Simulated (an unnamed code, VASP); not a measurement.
## Two plane-wave programs on Sb

```
CELL_PARAMETERS angstrom
4.02441 0.00000 0.00000
-2.01220 3.48524 0.00000
0.00000 0.00000 20.53000
ATOMIC_POSITIONS crystal
Sb 0.33333 0.66667 0.56174
Sb 0.66667 0.33333 0.64182
```

Alike in both runs: task single point; functional PBE; k mesh 12 × 12 × 1; occupations gaussian, width 0.04 eV; non-collinear spin, spin-orbit coupling.

|  | VASP | unnamed code |
| --- | --- | --- |
| version | VASP 6.6.1 | unnamed code |
| potentials or method | VASP PAW PBE potentials, release 64 (Sb) | plane waves, PAW |
| plane-wave cutoff (eV) | 400 | 420 |
| valence electrons in the cell | 10 | 30 |

VASP gave:

```
rms of the force components (eV/Å) : 0.207
```

Problem. Estimate the unnamed code's values.

Solution. rms of the force components (eV/Å): 0.147.

Atom by atom the forces differ by 0.060 eV/Å (rms over components). VASP's potentials hold 10 valence electrons a cell and the unnamed code's 30, so a difference there can come from the potentials and not from the codes.

Run times:

|  | VASP | unnamed code |
| --- | --- | --- |
| wall time | not given | 39 s |
| run on | 1 core | 2 threads |
| processor | virtual AMD Turin | Intel Xeon Platinum 8259CL (Skylake/Cascade Lake) |
| launch command | `mpirun -np 1 vasp_ncl > vasp.out` | `dft run input.yaml --threads 2 --pin off --max-ram 5120MiB --backend cpu --events-out ev --progress --plain --runs-dir out` |

Each time is that of a single run on a host shared with other jobs, which can slow it. A time includes anything else that the run computed. The unnamed code was a development build.
